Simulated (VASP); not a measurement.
Write the native input for VASP 6.6.1 that does the following.

```yaml
Task: single point
Functional: PBEsol
Potentials_or_basis: VASP PAW PBE potentials, release 64 (Au)
Cutoff: 500 eV
k_mesh: 6 × 6 × 4
Occupations: gaussian, width 0.1 eV
Spin: no spin polarisation
Dipole_correction: no
Further_INCAR_settings: ALGO = Normal; EDIFF = 1e-06; NBANDS = 24
```

The structure of Au lies in POSCAR:

```
Au
1.0
    3.8375023409      0.0000000000      0.0000000000
   -1.9187511705      3.3233745143      0.0000000000
    0.0000000000      0.0000000000      4.3537748656
Au
3
Direct
    0.2254000000      0.0000000000      0.3333333333
    0.0000000000      0.2254000000      0.6666666667
    0.7746000000      0.7746000000      0.0000000000
```

One way to write it, as run:

INCAR

```
PREC     = Accurate       # precision mode
ENCUT    = 500            # plane-wave cutoff, eV
EDIFF    = 1E-6           # SCF threshold, eV
ISMEAR   = 0              # smearing method
SIGMA    = 0.1            # smearing width, eV
LREAL    = False          # projectors in reciprocal space
LASPH    = True           # aspherical terms in the spheres
NELM     = 120            # most SCF steps
ALGO     = Normal         # electronic algorithm
ISIF     = 2              # what is computed and relaxed
LWAVE    = False          # write WAVECAR
LCHARG   = False          # write CHGCAR
GGA      = PS             # functional
NBANDS   = 24             # bands
GGA_COMPAT= False
```

KPOINTS

```
regular mesh
0
Gamma
  6 6 4
```

Potentials or basis: VASP PAW PBE potentials, release 64 (Au).

Launch:

```bash
$ cat potpaw_PBE.64/Au/POTCAR > POTCAR
$ mpirun -np 1 vasp_std > vasp.out
```

Results of the run:

```
Pressure               : 85.9 GPa
Largest force          : 19.418 eV/Å
Band gap on the k mesh : zero (an odd number of electrons rules out a gap without spin polarisation)
```

Caveat: the k points lie up to 0.36 Å⁻¹ apart, too coarse for converged energies and pressures of a metal; the PAW data sets were made with another functional, which shifts forces and pressure a little; spin-orbit coupling is left out, which moves the levels of the heavy elements.

Wall time 13 s on 1 thread of Intel Xeon 8481C, with other jobs on the host, peak memory 0.17 GiB.
